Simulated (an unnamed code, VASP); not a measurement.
Cs: VASP beside the unnamed code

```xyz
3
Lattice="9.1268 0.0000 0.0000 -4.5634 7.9040 0.0000 0.0000 0.0000 5.4855" Properties=species:S:1:pos:R:3 pbc="T T T"
Cs    0.0000    0.0000    0.0000
Cs    0.0000    5.2694    2.7428
Cs    4.5634    2.6347    2.7428
```

Alike in both runs: functional RPBE; k mesh 5 × 5 × 6; occupations fermi-dirac, width 0.1 eV; no spin polarisation.

The unnamed code relaxed the structure, and its values are those at the end. VASP's run is a single point on that final structure, the one shown.

```csv
,VASP,unnamed code
version,VASP 6.6.1,unnamed code
potentials or method,"VASP PAW PBE potentials, release 64 (Cs_sv)","plane waves (420 eV) with PAW, scalar-relativistic"
plane-wave cutoff (eV),520,420
valence electrons in the cell,27,27
```

```tsv
	VASP	unnamed code	unnamed code less VASP
pressure (GPa)	0.0	0.0	+0.01
```

VASP's potentials were made for PBE, not for RPBE. With one functional, cell and mesh, what is left measures potentials, basis and numerics.

Spin-orbit coupling is off throughout.

Run times:

|  | VASP | unnamed code |
| --- | --- | --- |
| wall time | not given | 12 s |
| run on | 1 core | 2 threads |
| processor | Intel Xeon Platinum 8488C (Sapphire Rapids) | Intel Xeon 6975P-C (Granite Rapids) |
| launch command | `mpirun -np 1 vasp_std > vasp.out` | not recorded |

Each run was timed once on a host shared with other jobs, which can slow it. The unnamed code's time covers its whole relaxation, of 5 steps. The unnamed code was a development build.
